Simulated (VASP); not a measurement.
# TeO5 (F-43m) in VASP: single point with PBE

Aim: the single point of TeO5 with PBE.

All numbers are computed with VASP 6.6.1; they aren't measurements. Logs are shortened: lines on timing, memory, paths and dates and some standing lists are left out, and cuts for length are marked.

### 1 The cell of the first run

The structure is cubic, space group F-43m (No. 216). Conventional cell: a = 6.142 Å, b = 6.142 Å, c = 6.142 Å, α = 90.00°, β = 90.00°, γ = 90.00°. Within 3.4 Å of Te (site symmetry -43m) lie 16 O at 2.55 to 2.66 Å. Within 3.4 Å of O (site symmetry -43m) lie 12 O at 2.55 Å and 4 Te at 2.66 Å. Within 2.9 Å of O (site symmetry 3m) lie 9 O at 2.17 to 2.55 Å and 3 Te at 2.55 Å.

The cell was generated, and may not be a known phase.

### 2 Single point, PBE

The input, INCAR:

```
SYSTEM = TeO5
ALGO = Normal
EDIFF = 1E-6
ENCUT = 600
GGA = PE
GGA_COMPAT = .FALSE.
ISIF = 2
ISMEAR = 0
LASPH = .TRUE.
LCHARG = .FALSE.
LREAL = .FALSE.
LWAVE = .FALSE.
NBANDS = 27
NELM = 120
PREC = Accurate
SIGMA = 0.2
```

The input, KPOINTS:

```
k-points
0
G
  4 4 4
  0 0 0
```

The input, POSCAR:

```
TeO5
1.0
    0.0000000000      3.0709461883      3.0709461883
    3.0709461883      0.0000000000      3.0709461883
    3.0709461883      3.0709461883      0.0000000000
Te O
1 5
Direct
    0.0000000000      0.0000000000      0.0000000000
    0.2500000000      0.2500000000      0.2500000000
    0.1258543057      0.6247152314      0.6247152314
    0.6247152314      0.6247152314      0.6247152314
    0.6247152314      0.6247152314      0.1258543057
    0.6247152314      0.1258543057      0.6247152314
```

Potentials or basis: VASP PAW PBE potentials, release 64 (Te, O).

The run is started by

```console
$ cat potpaw_PBE.64/Te/POTCAR potpaw_PBE.64/O/POTCAR > POTCAR
$ mpirun -np 1 vasp_std > vasp.out
```

OUTCAR:

```text
SYSTEM = TeO5
   EDIFF = 1E-6
   ENCUT = 600
   GGA = PE
   ISIF = 2
   ISMEAR = 0
   LASPH = .TRUE.
   LREAL = .FALSE.
   NELM = 120
   PREC = Accurate

 ion  position               nearest neighbor table
   1  0.000  0.000  0.000-   5 2.55   5 2.55   3 2.55   6 2.55   3 2.55   6 2.55   4 2.55   4 2.55
                             4 2.55   3 2.55   5 2.55   6 2.55   2 2.66   2 2.66   2 2.66   2 2.66
   2  0.250  0.250  0.250-   1 2.66   1 2.66   1 2.66   1 2.66
   3  0.126  0.625  0.625-   1 2.55   1 2.55   1 2.55
   4  0.625  0.625  0.625-   1 2.55   1 2.55   1 2.55
   5  0.625  0.625  0.126-   1 2.55   1 2.55   1 2.55
   6  0.625  0.126  0.625-   1 2.55   1 2.55   1 2.55

  LATTYP: Found a face centered cubic cell.
 ALAT       =     6.1418923766

  Lattice vectors:

 A1 = (   0.0000000000,   3.0709461883,   3.0709461883)
 A2 = (   3.0709461883,   0.0000000000,   3.0709461883)
 A3 = (   3.0709461883,   3.0709461883,   0.0000000000)

Analysis of symmetry for initial positions (statically):
=====================================================================
 Subroutine PRICEL returns:
 Original cell was already a primitive cell.

 Routine SETGRP: Setting up the symmetry group for a
 face centered cubic supercell.

 Subroutine GETGRP returns: Found 24 space group operations
 (whereof 24 operations were pure point group operations)
 out of a pool of 48 trial point group operations.

The static configuration has the point symmetry T_d .

Analysis of symmetry for dynamics (positions and initial velocities):
=====================================================================
 Subroutine PRICEL returns:
 Original cell was already a primitive cell.

 Routine SETGRP: Setting up the symmetry group for a
 face centered cubic supercell.

 Subroutine GETGRP returns: Found 24 space group operations
 (whereof 24 operations were pure point group operations)
 out of a pool of 48 trial point group operations.

The dynamic configuration has the point symmetry T_d .

 Subroutine INISYM returns: Found 24 space group operations
 (whereof 24 operations are pure point group operations),
 and found     1 'primitive' translations

----------------------------------------------------------------------------------------

                                     Primitive cell

  volume of cell :      57.9224

  direct lattice vectors                    reciprocal lattice vectors
     0.000000000  3.070946188  3.070946188    -0.162816269  0.162816269  0.162816269
[... 82 lines left out ...]
   NFREE  =      0    steps in history (QN), initial steepest desc. (CG)
   ISIF   =      2    stress and relaxation
   ISYM   =      2    0-nonsym 1-usesym 2-fastsym
   POTIM  = 0.5000    time-step for ionic-motion
   TEBEG  =    0.0;   TEEND  =   0.0 temperature during run
   PSTRESS=    0.0 pullay stress
   NELECT =      36.0000    total number of electrons
   NUPDOWN=      -1.0000    fix difference up-down
   EMIN   =  10.00;   EMAX   =-10.00  energy-range for DOS
   EFERMI =   0.00;   METHOD = LEGACY
   ISMEAR =     0;   SIGMA  =   0.20  broadening in eV -4-tet -1-fermi 0-gaus
   EFERMI_NEDOS =   21; number of points for ismear=-14 and -15
   IALGO  =     38    algorithm
   IMIX   =      4    mixing-type and parameters
     AMIX     =   0.40;   BMIX     =  1.00
     AMIX_MAG =   1.60;   BMIX_MAG =  1.00
  volume/ion in A,a.u.               =       9.65        65.15
  Fermi-wavevector in a.u.,A,eV,Ry     =   1.397098  2.640132 26.556968  1.951882
  Thomas-Fermi vector in A             =   2.520387
   LORBIT       =      0    0 simple, 1 ext, 2 COOP (PROOUT), +10 PAW based schemes
   GGA     = PE    functional components
   LHFCALC =     F    Hartree Fock is set to
   AEXX    =    0.0000 exact exchange contribution
   IVDW    =     0    specifies the selected vdW correction
   LEPSILON=     F    determine dielectric tensor
   LRPA    =     F    only Hartree local field effects (RPA)
 non-spin polarized calculation
 Gauss-broadening in eV      SIGMA  =   0.20
  energy-cutoff  :      600.00
  volume of cell :       57.92
 maximum number of plane-waves:      1964
 NGX is ok and might be reduce to    36

 number of electron      35.9999987 magnetization

 Free energy of the ion-electron system (eV)
  ---------------------------------------------------
  ext. energy  EPLUGINS =         0.00000000
  ---------------------------------------------------
  free energy    TOTEN  =       -20.10911334 eV

  energy without entropy =      -19.95039373  energy(sigma->0) =      -20.02975353

 E-fermi :   5.9306     XC(G=0): -12.0432

 val. band max:        5.8738741522   @ k =   0.5000   0.2500   0.0000
 cond. band min:       5.9682242112   @ k =  -0.2500   0.2500   0.0000
 fundamental gap:      0.0943500590
 Fermi energy:         5.9306207657

 k-point     1 :       0.0000    0.0000    0.0000
  band No.  band energies     occupation
      1     -14.8062      2.00000
      2     -10.2344      2.00000
      3     -10.2344      2.00000
      4     -10.2344      2.00000
      5      -9.6876      2.00000
      6      -3.4116      2.00000
[... 229 lines left out ...]
     26      19.5588      0.00000
     27      19.9210      0.00000

------------------------ aborting loop because EDIFF is reached ----------------------------------------

  FORCE on cell =-STRESS in cart. coord.  units (eV):
  Direction    XX          YY          ZZ          XY          YZ          ZX
  --------------------------------------------------------------------------------------
  -------------------------------------------------------------------------------------
  Total       -0.3050159     -0.3050159     -0.3050159      0.0000000     -0.0000000      0.0000000
  in kB       -8.4369690     -8.4369690     -8.4369690      0.0000000     -0.0000000      0.0000000
  external PRESSURE =      -8.4369690 kB  Pullay stress =       0.0000000 kB

 VOLUME and BASIS-vectors are now :
 -----------------------------------------------------------------------------
  energy-cutoff  :      600.00
  volume of cell :       57.92
      direct lattice vectors                 reciprocal lattice vectors
     0.000000000  3.070946188  3.070946188    -0.162816269  0.162816269  0.162816269
     3.070946188  0.000000000  3.070946188     0.162816269 -0.162816269  0.162816269
     3.070946188  3.070946188  0.000000000     0.162816269  0.162816269 -0.162816269

 POSITION                                       TOTAL-FORCE (eV/Angst)
 -----------------------------------------------------------------------------------
      0.00000      0.00000      0.00000         0.000000      0.000000      0.000000
      1.53547      1.53547      1.53547         0.000000      0.000000      0.000000
      3.83693      2.30496      2.30496        -0.000087      0.000087      0.000087
      3.83693      3.83693      3.83693        -0.000087     -0.000087     -0.000087
      2.30496      2.30496      3.83693         0.000087      0.000087     -0.000087
      2.30496      3.83693      2.30496         0.000087     -0.000087      0.000087
 -----------------------------------------------------------------------------------
    total drift:                                0.000001      0.000001      0.000001

  FREE ENERGIE OF THE ION-ELECTRON SYSTEM (eV)
  ---------------------------------------------------
  free  energy   TOTEN  =       -20.1091133352 eV

  energy  without entropy=      -19.9503937321  energy(sigma->0) =      -20.02975353
```

Run time: 26 s. Hardware: 1 thread of Intel Xeon (Emerald Rapids), shared host; peak memory 0.2 GiB.

Results:

- Free energy: -20.1091 eV
- Pressure: -0.8 GPa
- Band gap on the k mesh: zero (bands 18 and 19 overlap by 0.53 eV)

Caveat: the k points lie up to 0.44 Å⁻¹ apart, too coarse for converged energies and pressures of a metal; spin-orbit coupling is left out, which moves the levels of the heavy elements.

The gap in the log of VASP goes by the Fermi energy; the results here count the filled bands.